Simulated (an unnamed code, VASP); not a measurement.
MgO in VASP and in the unnamed code

```xyz
2
Lattice="3.1240 0.0000 0.0000 -1.5620 2.7055 0.0000 0.0000 0.0000 28.0000" Properties=species:S:1:pos:R:3 pbc="T T T"
Mg    0.0000    1.8036   14.4285
O     1.5620    0.9018   13.5715
```

Alike in both runs: task single point; functional LDA; k mesh 9 × 9 × 1; occupations gaussian, width 0.02 eV; no spin polarisation.

|  | VASP | unnamed code |
| --- | --- | --- |
| version | VASP 6.6.1 | unnamed code |
| potentials or method | VASP PAW LDA potentials, release 64 (Mg, O), cutoff 520 eV | scalar-relativistic, plane waves, PAW |
| valence electrons in the cell | 8 | 16 |

```csv
,VASP,unnamed code,unnamed code less VASP
gap on the k mesh at the Fermi level (eV),0.29,0.31,+0.023
least direct gap on the mesh (eV),0.29,0.31,+0.023
rms of the force components (eV/Å),2.402,2.389,-0.0131
```

LDA's correlation is that of Perdew and Zunger in VASP and of Perdew and Wang (1992) in the unnamed code. Atom by atom the forces differ by 0.013 eV/Å (rms over components). VASP's potentials hold 8 valence electrons a cell and the unnamed code's 16, so a difference there can come from the potentials and not from the codes.

Time and hardware:

- unnamed code: 0.69 s of wall time on 4 threads of an Intel Xeon 6975P-C (Granite Rapids), started by `dft run input.yaml --threads 4 --pin off --max-ram 12288MiB --backend cpu --events-out ev --progress --plain --runs-dir out`.

Each run was timed once on a shared host, so it is rough. A time includes anything else that the run computed. The unnamed code was a development build. These times show the scale of the cost.
